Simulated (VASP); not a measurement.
# WO (P6_3/mmc) in VASP: notebook

Runs on WO. Level: PBEsol. Tasks: single point, relaxation of cell and atoms.

Everything below comes from runs of VASP 6.6.1. Logs are shortened: lines on timing, memory, paths and dates and some standing lists are left out, and cuts for length are marked.

### Step 1. The cell of the first run

Symmetry: P6_3/mmc, No. 194, hexagonal system. The conventional cell has a = 2.775 Å, b = 2.775 Å, c = 6.248 Å, α = 90.00°, β = 90.00°, γ = 120.00°. W (site symmetry -3m) has 6 O at 2.24 Å and 6 W at 2.78 Å within 3.0 Å. O (site symmetry -6m2) has 6 W at 2.24 Å and 6 O at 2.78 Å within 3.0 Å.

### Step 2. Single point, PBEsol

Contents of INCAR:

```
ALGO = Normal
EDIFF = 1E-6
ENCUT = 520
GGA = PS
ISIF = 2
ISMEAR = 0
LASPH = True
LCHARG = False
LREAL = False
LWAVE = False
NBANDS = 28
NELM = 80
PREC = Accurate
SIGMA = 0.1
```

Contents of KPOINTS:

```
k-points
0
Gamma
  6 6 4
```

Contents of POSCAR:

```
WO
1.0
    2.7753485392      0.0000000000      0.0000000000
   -1.3876742696      2.4035223393      0.0000000000
    0.0000000000      0.0000000000      6.2484672069
W O
2 2
Direct
    0.0000000000      0.0000000000      0.0000000000
    0.0000000000      0.0000000000      0.5000000000
    0.3333333333      0.6666666667      0.2500000000
    0.6666666667      0.3333333333      0.7500000000
```

Potentials or basis: VASP PAW PBE potentials, release 64 (W_sv, O).

Command:

```sh
> cat potpaw_PBE.64/W_sv/POTCAR potpaw_PBE.64/O/POTCAR > POTCAR
> mpirun -np 1 vasp_std > vasp.out
```

OUTCAR:

```text
EDIFF = 1E-6
   ENCUT = 520
   GGA = PS
   ISIF = 2
   ISMEAR = 0
   LASPH = True
   LREAL = False
   NELM = 80
   PREC = Accurate

 ion  position               nearest neighbor table
   1  0.000  0.000  0.000-   3 2.24   4 2.24   3 2.24   4 2.24   4 2.24   3 2.24   2 3.12   2 3.12

   2  0.000  0.000  0.500-   3 2.24   4 2.24   3 2.24   4 2.24   4 2.24   3 2.24   1 3.12   1 3.12

   3  0.333  0.667  0.250-   1 2.24   2 2.24   1 2.24   2 2.24   1 2.24   2 2.24
   4  0.667  0.333  0.750-   1 2.24   2 2.24   1 2.24   2 2.24   1 2.24   2 2.24

  LATTYP: Found a hexagonal cell.
 ALAT       =     2.7753485392
 C/A-ratio  =     2.2514171170

  Lattice vectors:

 A1 = (   2.7753485392,   0.0000000000,   0.0000000000)
 A2 = (  -1.3876742696,   2.4035223393,   0.0000000000)
 A3 = (   0.0000000000,   0.0000000000,   6.2484672069)

Analysis of symmetry for initial positions (statically):
=====================================================================
 Subroutine PRICEL returns:
 Original cell was already a primitive cell.

 Routine SETGRP: Setting up the symmetry group for a
 hexagonal supercell.

 Subroutine GETGRP returns: Found 24 space group operations
 (whereof 12 operations were pure point group operations)
 out of a pool of 24 trial point group operations.

The static configuration has the point symmetry D_3d.
 The point group associated with its full space group is D_6h.

Analysis of symmetry for dynamics (positions and initial velocities):
=====================================================================
 Subroutine PRICEL returns:
 Original cell was already a primitive cell.

 Routine SETGRP: Setting up the symmetry group for a
 hexagonal supercell.

 Subroutine GETGRP returns: Found 24 space group operations
 (whereof 12 operations were pure point group operations)
 out of a pool of 24 trial point group operations.

The dynamic configuration has the point symmetry D_3d.
 The point group associated with its full space group is D_6h.

 Subroutine INISYM returns: Found 24 space group operations
 (whereof 12 operations are pure point group operations),
 and found     1 'primitive' translations

----------------------------------------------------------------------------------------

                                     Primitive cell

[... 87 lines left out ...]
   LASPH  =      T    aspherical Exc in radial PAW
   ENCUT  =  520.0 eV  38.22 Ry    6.18 a.u.   5.16  5.16 11.62*2*pi/ulx,y,z
   NELM   =     80;   NELMIN=  2; NELMDL= -5     # of ELM steps
   EDIFF  = 0.1E-05   stopping-criterion for ELM
   LREAL  =      F    real-space projection
   EDIFFG = 0.1E-04   stopping-criterion for IOM
   NSW    =      0    number of steps for IOM
   IBRION =     -1    ionic relax: 0-MD 1-quasi-New 2-CG
   NFREE  =      0    steps in history (QN), initial steepest desc. (CG)
   ISIF   =      2    stress and relaxation
   ISYM   =      2    0-nonsym 1-usesym 2-fastsym
   POTIM  = 0.5000    time-step for ionic-motion
   TEBEG  =    0.0;   TEEND  =   0.0 temperature during run
   PSTRESS=    0.0 pullay stress
   NELECT =      40.0000    total number of electrons
   NUPDOWN=      -1.0000    fix difference up-down
   EMIN   =  10.00;   EMAX   =-10.00  energy-range for DOS
   EFERMI =   0.00;   METHOD = LEGACY
   ISMEAR =     0;   SIGMA  =   0.10  broadening in eV -4-tet -1-fermi 0-gaus
   EFERMI_NEDOS =   21; number of points for ismear=-14 and -15
   IALGO  =     38    algorithm
   IMIX   =      4    mixing-type and parameters
     AMIX     =   0.40;   BMIX     =  1.00
     AMIX_MAG =   1.60;   BMIX_MAG =  1.00
  volume/ion in A,a.u.               =      10.42        70.32
  Fermi-wavevector in a.u.,A,eV,Ry     =   1.614786  3.051504 35.477672  2.607535
  Thomas-Fermi vector in A             =   2.709639
   LORBIT       =      0    0 simple, 1 ext, 2 COOP (PROOUT), +10 PAW based schemes
   GGA     = PS    functional components
   LHFCALC =     F    Hartree Fock is set to
   AEXX    =    0.0000 exact exchange contribution
   IVDW    =     0    specifies the selected vdW correction
   LEPSILON=     F    determine dielectric tensor
   LRPA    =     F    only Hartree local field effects (RPA)
 non-spin polarized calculation
 Gauss-broadening in eV      SIGMA  =   0.10
  energy-cutoff  :      520.00
  volume of cell :       41.68
 maximum number of plane-waves:      1134
 NGX is ok and might be reduce to    24
   NGX = 11   NGY = 11   NGZ = 23

 number of electron      40.0000009 magnetization

 Free energy of the ion-electron system (eV)
  ---------------------------------------------------
  ext. energy  EPLUGINS =         0.00000000
  ---------------------------------------------------
  free energy    TOTEN  =       -39.67912871 eV

  energy without entropy =      -39.66010456  energy(sigma->0) =      -39.66961663

 E-fermi :  12.3496     XC(G=0): -13.9262

 val. band max:       12.3403317181   @ k =   0.1667   0.0000   0.0000
 cond. band min:      12.3880258265   @ k =   0.3333   0.1667   0.2500
 fundamental gap:      0.0476941084
 Fermi energy:        12.3495691881

 k-point     1 :       0.0000    0.0000    0.0000
  band No.  band energies     occupation
      1     -62.9430      2.00000
      2     -62.9303      2.00000
      3     -27.9221      2.00000
      4     -27.5358      2.00000
      5     -26.4405      2.00000
      6     -26.4405      2.00000
[... 640 lines left out ...]
     27      20.6840      0.00000
     28      20.6840      0.00000

------------------------ aborting loop because EDIFF is reached ----------------------------------------

  FORCE on cell =-STRESS in cart. coord.  units (eV):
  Direction    XX          YY          ZZ          XY          YZ          ZX
  --------------------------------------------------------------------------------------
  -------------------------------------------------------------------------------------
  Total        0.4262316      0.4262316      0.5569913      0.0000000     -0.0000000      0.0000000
  in kB       16.3838892     16.3838892     21.4101538      0.0000000     -0.0000000      0.0000000
  external PRESSURE =      18.0593107 kB  Pullay stress =       0.0000000 kB

 VOLUME and BASIS-vectors are now :
 -----------------------------------------------------------------------------
  energy-cutoff  :      520.00
  volume of cell :       41.68
      direct lattice vectors                 reciprocal lattice vectors
     2.775348539  0.000000000  0.000000000     0.360315105  0.208028023  0.000000000
    -1.387674270  2.403522339  0.000000000     0.000000000  0.416056046  0.000000000
     0.000000000  0.000000000  6.248467207     0.000000000  0.000000000  0.160039249

 POSITION                                       TOTAL-FORCE (eV/Angst)
 -----------------------------------------------------------------------------------
      0.00000      0.00000      0.00000        -0.000000      0.000000      0.000000
      0.00000      0.00000      3.12423        -0.000000      0.000000      0.000000
     -0.00000      1.60235      1.56212         0.000000      0.000000     -0.000000
      1.38767      0.80117      4.68635        -0.000000     -0.000000     -0.000000
 -----------------------------------------------------------------------------------
    total drift:                               -0.000000      0.000000      0.000000

  FREE ENERGIE OF THE ION-ELECTRON SYSTEM (eV)
  ---------------------------------------------------
  free  energy   TOTEN  =       -39.6791287066 eV

  energy  without entropy=      -39.6601045576  energy(sigma->0) =      -39.66961663
```

OSZICAR:

```text
N       E                     dE             d eps       ncg     rms          rms(c)
DAV:   1     0.418940086834E+03    0.41894E+03   -0.22130E+04  1176   0.164E+03
DAV:   2    -0.169068207284E+02   -0.43585E+03   -0.42209E+03  1296   0.489E+02
DAV:   3    -0.424386486796E+02   -0.25532E+02   -0.24913E+02  1356   0.115E+02
DAV:   4    -0.427805749229E+02   -0.34193E+00   -0.34136E+00  1228   0.139E+01
DAV:   5    -0.427833214482E+02   -0.27465E-02   -0.27464E-02  1264   0.132E+00    0.340E+01
DAV:   6    -0.400171154297E+02    0.27662E+01   -0.87178E+00  1236   0.234E+01    0.143E+01
DAV:   7    -0.397499404298E+02    0.26717E+00   -0.12002E+00  1276   0.809E+00    0.717E+00
DAV:   8    -0.396828549795E+02    0.67085E-01   -0.21391E-01  1216   0.366E+00    0.504E-01
DAV:   9    -0.396793186464E+02    0.35363E-02   -0.26727E-02  1252   0.113E+00    0.338E-01
DAV:  10    -0.396791176977E+02    0.20095E-03   -0.10649E-03  1248   0.283E-01    0.459E-02
DAV:  11    -0.396791279499E+02   -0.10252E-04   -0.46253E-05  1212   0.528E-02    0.301E-02
DAV:  12    -0.396791287066E+02   -0.75675E-06   -0.40933E-06  1064   0.161E-02
   1 F= -.39679129E+02 E0= -.39669617E+02  d E =-.190241E-01
```

Run time: 34 s. Hardware: 1 thread of Intel Xeon 8259CL, shared host; peak memory 0.18 GiB.

What came out:

```yaml
Free_energy: -39.6791 eV
Pressure: 1.8 GPa
Band_gap_on_the_k_mesh: zero (bands 20 and 21 overlap by 2.43 eV)
```

Caveat: the k points lie up to 0.44 Å⁻¹ apart, too coarse for converged energies and pressures of a metal; the PAW data sets were made with another functional, which shifts forces and pressure a little; spin-orbit coupling is left out, which moves the levels of the heavy elements.

(Part 1 of 2 ends here.)

The gap in the log of VASP goes by the Fermi energy; the results here count the filled bands.